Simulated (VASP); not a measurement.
CrCuO2: single point with PBE+U

The system is CrCuO2.

```
Cr Cu O
1.0
    -4.55585   -2.63032    0.00000
     1.51862   -2.63032    0.00000
     1.51862    0.87677    5.74947
Cr Cu O
2 2 4
Direct
  0.50000 0.00000 0.50000
  0.00000 0.50000 0.50000
  0.00000 0.00000 0.00000
  0.50000 0.50000 0.00000
  0.10880 0.00000 0.32640
  0.89120 0.00000 0.67360
  0.60880 0.50000 0.32640
  0.39120 0.50000 0.67360
```

```yaml
Program: VASP 6.6.1
Task: single point
Functional: PBE
Potentials_or_basis: VASP PAW PBE potentials, release 64 (Cr_pv, Cu, O)
Cutoff: 600 eV
k_mesh: 3 × 5 × 3
Occupations: gaussian, width 0.05 eV
Spin: collinear spin, antiferromagnetic start
Starting_moments: "[4.0, -4.0, 1.0, -1.0, 0.0, 0.0, 0.0, 0.0] μB"
Hubbard_terms: Cr d U = 3.7 eV, Cu d U = 4.0 eV
Dipole_correction: no
Further_INCAR_settings: ALGO = Normal; EDIFF = 1e-06; NBANDS = 49
```

- Pressure: 0.3 GPa
- Largest force: 0.568 eV/Å
- Band gap on the k mesh: 2.32 eV
- Net moment: 0.00 μB per cell
- Site moments: Cr +2.94, -2.94; Cu +0.01, -0.01; O +0.01, -0.01 (each value once) μB
- Valence electrons inside the program's atomic spheres: Cr 10.59; Cu 10.02; O 5.05

Forces on the atoms (eV/Å):
```
Cr   0.000  0.000  0.000
Cr   0.000  0.000  0.000
Cu   0.000  0.000  0.000
Cu   0.000  0.000  0.000
O    0.032  0.018 -0.567
O   -0.032 -0.018  0.567
O    0.032  0.018 -0.567
O   -0.032 -0.018  0.567
```

Stress tensor (GPa, compression positive):
```
 1.14 -0.40 -0.28
-0.40  1.60 -0.16
-0.28 -0.16 -1.95
```

Levels at points of the mesh, in eV from the valence-band top:
Spin up:
```
           k point  band 33  band 34  band 35  band 36  band 37  band 38
(0.00, 0.00, 0.00)    -1.27    -1.22    -0.07     2.55     3.26     3.43
```
Spin down:
```tsv
k point	band 33	band 34	band 35	band 36	band 37	band 38
(0.00, 0.00, 0.00)	-1.27	-1.22	-0.07	2.55	3.26	3.43
```

Eigenvalues of the final occupation matrices:
```
    site  spin  trace               eigenvalues
site 1 d     1   3.45  0.29 0.31 0.95 0.95 0.95
site 1 d     2   0.55  0.04 0.05 0.05 0.21 0.21
site 2 d     1   0.55  0.04 0.05 0.05 0.21 0.21
site 2 d     2   3.45  0.29 0.31 0.95 0.95 0.95
site 3 d     1   4.69  0.86 0.95 0.95 0.96 0.97
site 3 d     2   4.68  0.85 0.95 0.95 0.96 0.97
site 4 d     1   4.68  0.85 0.95 0.95 0.96 0.97
site 4 d     2   4.69  0.86 0.95 0.95 0.96 0.97
```

Wall time 4.2 min on 1 thread of AMD EPYC 7R43 64-Core Processor (Zen 3), on a shared host, peak memory 0.27 GiB.

Caveat: an odd mesh through Γ misses points on the zone boundary, where band edges can lie. The state reached can hang on the start; a lower one may exist.
